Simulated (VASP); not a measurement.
# SiO2 (Imma) in VASP: notebook

The runs below take SiO2 through single point, with r2SCAN.

All numbers are computed with VASP 6.6.1; they aren't measurements. Logs are shortened: lines on timing, memory, paths and dates and some standing lists are left out, and cuts for length are marked.

### 1 The cell of the first run

The structure is orthorhombic, space group Imma (No. 74). Conventional cell: a = 5.263 Å, b = 8.232 Å, c = 9.063 Å, α = 90.00°, β = 90.00°, γ = 90.00°. Si (site symmetry m) has 4 O at 1.60 to 1.61 Å within 2.1 Å. O (site symmetry mm2) has 2 Si at 1.60 Å within 2.1 Å. O (site symmetry 2) has 2 Si at 1.61 Å within 2.1 Å. O (site symmetry 2/m) has 2 Si at 1.60 Å within 2.1 Å.

### 2 Single point, r2SCAN

File POSCAR:

```
SiO2
1.0
   -2.6313516946      4.1157513410      4.5314764126
    2.6313516946     -4.1157513410      4.5314764126
    2.6313516946      4.1157513410     -4.5314764126
Si O
4 8
Direct
    0.8866211417      0.8312000805      0.0554210612
    0.7242209807      0.1687999195      0.5554210612
    0.1133788583      0.1687999195      0.9445789388
    0.2757790193      0.8312000805      0.4445789388
    0.0730515432      0.8230515432      0.2500000000
    0.9269484568      0.1769484568      0.7500000000
    0.7357508132      0.5000000000      0.7357508132
    0.2642491868      0.0000000000      0.7642491868
    0.2642491868      0.5000000000      0.2642491868
    0.7357508132      0.0000000000      0.2357508132
    0.0000000000      0.0000000000      0.0000000000
    0.5000000000      0.0000000000      0.5000000000
```

File INCAR.step1:

```
  ALGO = Normal
  EDIFF = 1E-4
  ENCUT = 520
  GGA = PE
  ISMEAR = 0
  LASPH = True
  LCHARG = False
  LREAL = False
  LWAVE = True
  NBANDS = 44
  NELM = 100
  PREC = Accurate
  SIGMA = 0.02
```

File INCAR.step2:

```
  ALGO = Normal
  EDIFF = 1E-6
  ENCUT = 520
  ISIF = 2
  ISMEAR = 0
  ISTART = 1
  LASPH = True
  LCHARG = False
  LMIXTAU = True
  LREAL = False
  LWAVE = False
  METAGGA = R2SCAN
  NBANDS = 44
  NELM = 100
  PREC = Accurate
  SIGMA = 0.02
```

File KPOINTS:

```
k-points
0
Gamma
  6 6 6
```

Potentials or basis: VASP PAW PBE potentials, release 64 (Si, O).

Run with:

```sh
$ cat potpaw_PBE.64/Si/POTCAR potpaw_PBE.64/O/POTCAR > POTCAR
$ cp INCAR.step1 INCAR
$ mpirun -np 1 vasp_std > vasp.out
$ cp INCAR.step2 INCAR
$ mpirun -np 1 vasp_std > vasp.out
```

OUTCAR:

```text
EDIFF = 1E-6
   ENCUT = 520
   ISIF = 2
   ISMEAR = 0
   ISTART = 1
   LASPH = True
   LREAL = False
   METAGGA = R2SCAN
   NELM = 100
   PREC = Accurate

 ion  position               nearest neighbor table
   1  0.887  0.831  0.055-  11 1.60   5 1.60  10 1.61   7 1.61   2 3.02   2 3.02
   2  0.724  0.169  0.555-  12 1.60   6 1.60   7 1.61  10 1.61   1 3.02   1 3.02
   3  0.113  0.169  0.945-  11 1.60   6 1.60   9 1.61   8 1.61   4 3.02   4 3.02
   4  0.276  0.831  0.445-  12 1.60   5 1.60   9 1.61   8 1.61   3 3.02   3 3.02
   5  0.073  0.823  0.250-   1 1.60   4 1.60
   6  0.927  0.177  0.750-   3 1.60   2 1.60
   7  0.736  0.500  0.736-   2 1.61   1 1.61
   8  0.264  0.000  0.764-   3 1.61   4 1.61
   9  0.264  0.500  0.264-   4 1.61   3 1.61
  10  0.736  0.000  0.236-   1 1.61   2 1.61
  11  0.000  0.000  0.000-   1 1.60   3 1.60
  12  0.500  0.000  0.500-   2 1.60   4 1.60

  LATTYP: Found a body centered orthorhombic cell.
 ALAT       =     5.2627033892
 B/A-ratio  =     1.5641205809
 C/A-ratio  =     1.7221097514

  Lattice vectors:

 A1 = (  -2.6313516946,   4.1157513410,   4.5314764126)
 A2 = (   2.6313516946,  -4.1157513410,   4.5314764126)
 A3 = (   2.6313516946,   4.1157513410,  -4.5314764126)

Analysis of symmetry for initial positions (statically):
=====================================================================
 Subroutine PRICEL returns:
 Original cell was already a primitive cell.

 Routine SETGRP: Setting up the symmetry group for a
 body centered orthorhombic supercell.

 Subroutine GETGRP returns: Found  8 space group operations
 (whereof  4 operations were pure point group operations)
 out of a pool of  8 trial point group operations.

The static configuration has the point symmetry C_2h.
 The point group associated with its full space group is D_2h.

Analysis of symmetry for dynamics (positions and initial velocities):
=====================================================================
 Subroutine PRICEL returns:
 Original cell was already a primitive cell.

 Routine SETGRP: Setting up the symmetry group for a
 body centered orthorhombic supercell.

 Subroutine GETGRP returns: Found  8 space group operations
 (whereof  4 operations were pure point group operations)
 out of a pool of  8 trial point group operations.

The dynamic configuration has the point symmetry C_2h.
 The point group associated with its full space group is D_2h.

 Subroutine INISYM returns: Found  8 space group operations
 (whereof  4 operations are pure point group operations),
 and found     1 'primitive' translations

----------------------------------------------------------------------------------------

                                     Primitive cell

  volume of cell :     196.3034

  direct lattice vectors                    reciprocal lattice vectors
    -2.631351695  4.115751341  4.531476413     0.000000000  0.121484502  0.110339314
     2.631351695 -4.115751341  4.531476413     0.190016409  0.000000000  0.110339314
     2.631351695  4.115751341 -4.531476413     0.190016409  0.121484502  0.000000000

  length of vectors
     6.663159860  6.663159860  6.663159860     0.164113523  0.219729379  0.225532082

  position of ions in fractional coordinates (direct lattice)
     0.886621142  0.831200080  0.055421061
     0.724220981  0.168799920  0.555421061
     0.113378858  0.168799920  0.944578939
     0.275779019  0.831200080  0.444578939
     0.073051543  0.823051543  0.250000000
     0.926948457  0.176948457  0.750000000
     0.735750813  0.500000000  0.735750813
     0.264249187  0.000000000  0.764249187
     0.264249187  0.500000000  0.264249187
     0.735750813  1.000000000  0.235750813
     0.000000000  0.000000000  0.000000000
     0.500000000  0.000000000  0.500000000

  ion indices of the primitive-cell ions
   primitive index   ion index
                 1           1
                 2           2
                 3           3
                 4           4
                 5           5
                 6           6
                 7           7
                 8           8
                 9           9
                10          10
                11          11
                12          12

----------------------------------------------------------------------------------------

 KPOINTS: k-points

Automatic generation of k-mesh.
 Grid dimensions read from file:
 generate k-points for:    6    6    6

 Generating k-lattice:

  Cartesian coordinates                     Fractional coordinates (reciprocal lattice)
     0.000000000  0.020247417  0.018389886     0.166666667  0.000000000 -0.000000000
     0.031669402  0.000000000  0.018389886     0.000000000  0.166666667  0.000000000
     0.031669402  0.020247417  0.000000000    -0.000000000  0.000000000  0.166666667

  Length of vectors
     0.027352254  0.036621563  0.037588680

  Shift w.r.t. Gamma in fractional coordinates (k-lattice)
     0.000000000  0.000000000  0.000000000

 Subroutine IBZKPT returns following result:
 ===========================================

 Found     46 irreducible k-points:

 Following reciprocal coordinates:
            Coordinates               Weight
  0.000000  0.000000  0.000000      1.000000
  0.166667  0.000000 -0.000000      4.000000
  0.333333  0.000000 -0.000000      4.000000
  0.500000  0.000000 -0.000000      2.000000
  0.000000  0.166667 -0.000000      4.000000
  0.166667  0.166667 -0.000000      8.000000
[... 16 lines left out ...]
 -0.166667  0.166667  0.166667      2.000000
  0.166667  0.333333  0.166667      4.000000
 [... further k-points ...]
   k-points           NKPTS =     46   k-points in BZ     NKDIM =     46   number of bands    NBANDS=     44
   number of dos      NEDOS =    301   number of ions     NIONS =     12
   total plane-waves  NPLWV = 125000
   dimension x,y,z NGX =    50 NGY =   50 NGZ =   50
   dimension x,y,z NGXF=   100 NGYF=  100 NGZF=  100
   ions per type =               4   8
   NGX,Y,Z   is equivalent  to a cutoff of  12.48, 12.48, 12.48 a.u.
   NGXF,Y,Z  is equivalent  to a cutoff of  24.95, 24.95, 24.95 a.u.
 SYSTEM =  unknown system
   PREC   = accura    normal or accurate (medium, high low for compatibility)
   ISTART =      1    job   : 0-new  1-cont  2-samecut
   ICHARG =      0    charge: 1-file 2-atom 10-const
   ISPIN  =      1    spin polarized calculation?
   LNONCOLLINEAR =      F non collinear calculations
   LSORBIT =      F    spin-orbit coupling
   LASPH  =      T    aspherical Exc in radial PAW
   ENCUT  =  520.0 eV  38.22 Ry    6.18 a.u.  12.39 12.39 12.39*2*pi/ulx,y,z
   NELM   =    100;   NELMIN=  2; NELMDL=  0     # of ELM steps
   EDIFF  = 0.1E-05   stopping-criterion for ELM
   LREAL  =      F    real-space projection
   EDIFFG = 0.1E-04   stopping-criterion for IOM
   NSW    =      0    number of steps for IOM
   IBRION =     -1    ionic relax: 0-MD 1-quasi-New 2-CG
   NFREE  =      0    steps in history (QN), initial steepest desc. (CG)
   ISIF   =      2    stress and relaxation
   ISYM   =      2    0-nonsym 1-usesym 2-fastsym
   POTIM  = 0.5000    time-step for ionic-motion
   TEBEG  =    0.0;   TEEND  =   0.0 temperature during run
   PSTRESS=    0.0 pullay stress
   NELECT =      64.0000    total number of electrons
   NUPDOWN=      -1.0000    fix difference up-down
   EMIN   =  10.00;   EMAX   =-10.00  energy-range for DOS
   EFERMI =   0.00;   METHOD = LEGACY
   ISMEAR =     0;   SIGMA  =   0.02  broadening in eV -4-tet -1-fermi 0-gaus
   EFERMI_NEDOS =   21; number of points for ismear=-14 and -15
   IALGO  =     38    algorithm
   IMIX   =      4    mixing-type and parameters
     AMIX     =   0.40;   BMIX     =  1.00
     AMIX_MAG =   1.60;   BMIX_MAG =  1.00
  volume/ion in A,a.u.               =      16.36       110.39
  Fermi-wavevector in a.u.,A,eV,Ry     =   1.126745  2.129239 17.273330  1.269554
  Thomas-Fermi vector in A             =   2.263428
   LORBIT       =      0    0 simple, 1 ext, 2 COOP (PROOUT), +10 PAW based schemes
   METAGGA = R2SCAN    functional components
   LHFCALC =     F    Hartree Fock is set to
   AEXX    =    0.0000 exact exchange contribution
   IVDW    =     0    specifies the selected vdW correction
   LEPSILON=     F    determine dielectric tensor
   LRPA    =     F    only Hartree local field effects (RPA)
 non-spin polarized calculation
 Gauss-broadening in eV      SIGMA  =   0.02
  energy-cutoff  :      520.00
  volume of cell :      196.30
 maximum number of plane-waves:      5303
 NGX is ok and might be reduce to    50

 number of electron      64.0000005 magnetization

 Free energy of the ion-electron system (eV)
  ---------------------------------------------------
  ext. energy  EPLUGINS =         0.00000000
  ---------------------------------------------------
  free energy    TOTEN  =      -118.90773094 eV

  energy without entropy =     -118.90773094  energy(sigma->0) =     -118.90773094

 E-fermi :  -0.9806     XC(G=0):  -7.9672

 val. band max:       -1.1251462355   @ k =   0.5000   0.5000   0.5000
 cond. band min:       5.0113940852   @ k =   0.0000   0.0000   0.0000
 fundamental gap:      6.1365403208
 Fermi energy:        -0.9806171493

 k-point     1 :       0.0000    0.0000    0.0000
  band No.  band energies     occupation
      1     -21.7193      2.00000
      2     -20.7565      2.00000
      3     -20.2878      2.00000
      4     -20.1243      2.00000
      5     -19.7368      2.00000
      6     -19.6591      2.00000
[... 36 lines left out ...]
     43      10.7558      0.00000
     44      10.8475      0.00000

 k-point     2 :       0.1667    0.0000   -0.0000
  band No.  band energies     occupation
      1     -21.6883      2.00000
      2     -20.8404      2.00000
      3     -20.3138      2.00000
      4     -20.0599      2.00000
      5     -19.7193      2.00000
      6     -19.6592      2.00000
[... 1026 lines left out ...]
 k-point    24 :       0.1667    0.3333    0.1667
  band No.  band energies     occupation
      1     -21.2134      2.00000
      2     -21.0458      2.00000
      3     -20.5486      2.00000
      4     -20.3407      2.00000
      5     -19.6830      2.00000
      6     -19.6653      2.00000
[... 36 lines left out ...]
     43      11.1913      0.00000
     44      11.2877      0.00000

 [... further k-points ...]
[... 5 lines left out ...]
  --------------------------------------------------------------------------------------
  -------------------------------------------------------------------------------------
  Total        1.5973378      1.3167653      1.4153400      0.0000000      0.0000000      0.0000000
  in kB       13.0370586     10.7470978     11.5516395      0.0000000      0.0000000      0.0000000
  external PRESSURE =      11.7785986 kB  Pullay stress =       0.0000000 kB

 VOLUME and BASIS-vectors are now :
 -----------------------------------------------------------------------------
  energy-cutoff  :      520.00
  volume of cell :      196.30
      direct lattice vectors                 reciprocal lattice vectors
    -2.631351695  4.115751341  4.531476413     0.000000000  0.121484502  0.110339314
     2.631351695 -4.115751341  4.531476413     0.190016409  0.000000000  0.110339314
     2.631351695  4.115751341 -4.531476413     0.190016409  0.121484502  0.000000000

 POSITION                                       TOTAL-FORCE (eV/Angst)
 -----------------------------------------------------------------------------------
      0.00000      0.45620      7.53313         0.000000     -0.042392      0.026153
      0.00000      4.57195      1.52983        -0.000000     -0.042392     -0.026153
      2.63135      3.65955     -3.00165         0.000000      0.042392     -0.026153
      2.63135     -0.45620      3.00165         0.000000      0.042392      0.026153
      2.63135     -2.05788      2.92780         0.000000     -0.000000     -0.003442
      0.00000      6.17363      1.60368        -0.000000     -0.000000      0.003442
      1.31568      3.99846      2.26574         0.000000      0.002267     -0.000000
      1.31568      4.23304     -2.26574         0.000000     -0.002267     -0.000000
      1.31568      0.11729      2.26574         0.000000     -0.002267     -0.000000
     -1.31568      3.99846      2.26574         0.000000      0.002267     -0.000000
      0.00000      0.00000      0.00000         0.000000     -0.000000     -0.000000
      0.00000      4.11575      0.00000         0.000000     -0.000000     -0.000000
 -----------------------------------------------------------------------------------
    total drift:                               -0.000000      0.000000      0.000000

  FREE ENERGIE OF THE ION-ELECTRON SYSTEM (eV)
  ---------------------------------------------------
  free  energy   TOTEN  =      -118.9077309392 eV

  energy  without entropy=     -118.9077309392  energy(sigma->0) =     -118.90773094
```

Wall time 65 min (1 thread of Intel Xeon 8259CL, shared host); peak memory 0.55 GiB.

What came out:

```
Free energy            : -118.9077 eV
Pressure               : 1.2 GPa
Largest force          : 0.050 eV/Å
Band gap on the k mesh : 6.14 eV (least direct gap 6.14 eV)
```

Forces in eV/Å, atoms in the order of the input:
```
Si   0.000 -0.042  0.026
Si   0.000 -0.042 -0.026
Si   0.000  0.042 -0.026
Si   0.000  0.042  0.026
O    0.000  0.000 -0.003
O    0.000  0.000  0.003
O    0.000  0.002  0.000
O    0.000 -0.002  0.000
O    0.000 -0.002  0.000
O    0.000  0.002  0.000
O    0.000  0.000  0.000
O    0.000  0.000  0.000
```

Caveat: the PAW data sets were made with another functional, which shifts forces and pressure a little.

### 3 Single point, r2SCAN

This run uses another cell than the first one, of 13.06 Å³/atom.

File POSCAR:

```
SiO2
1.0
   -2.6422361047      3.4708055769      4.2732983636
    2.6422361047     -3.4708055769      4.2732983636
    2.6422361047      3.4708055769     -4.2732983636
Si O
4 8
Direct
    0.8454545115      0.8171007403      0.0283537712
    0.7112530309      0.1828992597      0.5283537712
    0.1545454885      0.1828992597      0.9716462288
    0.2887469691      0.8171007403      0.4716462288
    0.0173263586      0.7673263586      0.2500000000
    0.9826736414      0.2326736414      0.7500000000
    0.6805500726      0.5000000000      0.6805500726
    0.3194499274      0.0000000000      0.8194499274
    0.3194499274      0.5000000000      0.3194499274
    0.6805500726      0.0000000000      0.1805500726
    0.0000000000      0.0000000000      0.0000000000
    0.5000000000      0.0000000000      0.5000000000
```

File INCAR.step1:

```
PREC = Accurate ; ENCUT = 520
ISMEAR = 0 ; SIGMA = 0.02
LREAL = F ; LASPH = T
NELM = 80 ; NBANDS = 44
GGA = PE ; ALGO = Normal
EDIFF = 1E-4 ; LWAVE = T
LCHARG = F
```

File INCAR.step2:

```
PREC = Accurate ; ENCUT = 520
EDIFF = 1E-6 ; ISMEAR = 0
SIGMA = 0.02 ; LREAL = F
LASPH = T ; NELM = 80
ALGO = Normal ; ISIF = 2
LWAVE = F ; LCHARG = T
METAGGA = R2SCAN ; LMIXTAU = T
LELF = T ; LVHAR = T
NBANDS = 44 ; ISTART = 1
```

File KPOINTS:

```
Automatic mesh
0
Gamma
  6 6 6
```

Potentials or basis: VASP PAW PBE potentials, release 64 (Si, O).

Run with:

```sh
$ cat potpaw_PBE.64/Si/POTCAR potpaw_PBE.64/O/POTCAR > POTCAR
$ cp INCAR.step1 INCAR
$ mpirun -np 1 vasp_std > vasp.out
$ cp INCAR.step2 INCAR
$ mpirun -np 1 vasp_std > vasp.out
```

Run time: 28 min. Hardware: 1 thread of Intel Xeon 8259CL, shared host; peak memory 0.49 GiB.

It converged, with:

* Free energy: -117.8396 eV
* Pressure: 12.3 GPa
* Largest force: 0.060 eV/Å
* Band gap on the k mesh: 6.18 eV (least direct gap 6.22 eV)

Forces on the atoms (eV/Å):
```
Si   0.000 -0.056  0.021
Si   0.000 -0.056 -0.021
Si   0.000  0.056 -0.021
Si   0.000  0.056  0.021
O    0.000  0.000 -0.002
O    0.000  0.000  0.002
O    0.000  0.001  0.000
O    0.000 -0.001  0.000
O    0.000 -0.001  0.000
O    0.000  0.001  0.000
O    0.000  0.000  0.000
O    0.000  0.000  0.000
```

Stress tensor (GPa, compression positive):
```
12.50  0.00  0.00
 0.00 12.19  0.00
 0.00  0.00 12.17
```

Levels at points of the mesh, in eV from the valence-band top:
```csv
k point,band 28,band 29,band 30,band 31,band 32,band 33,band 34,band 35,band 36,band 37
"(0.00, 0.00, 0.00)",-1.06,-0.94,-0.77,-0.70,-0.04,6.18,9.02,9.66,10.38,10.59
"(0.50, 0.00, 0.00)",-1.05,-0.73,-0.65,-0.37,-0.19,7.80,8.12,9.94,10.32,10.60
"(0.00, 0.50, 0.00)",-1.22,-1.19,-1.12,-0.57,-0.50,8.50,8.71,9.85,10.00,10.37
"(0.50, 0.50, 0.00)",-1.26,-0.82,-0.82,-0.52,-0.52,8.80,8.80,9.79,9.79,10.31
"(0.50, 0.50, 0.50)",-1.27,-1.02,-0.98,-0.61,0.00,8.72,8.94,9.16,9.44,9.95
```

Caveat: the cell stands under pressure; the PAW data sets were made with another functional, which shifts forces and pressure a little.
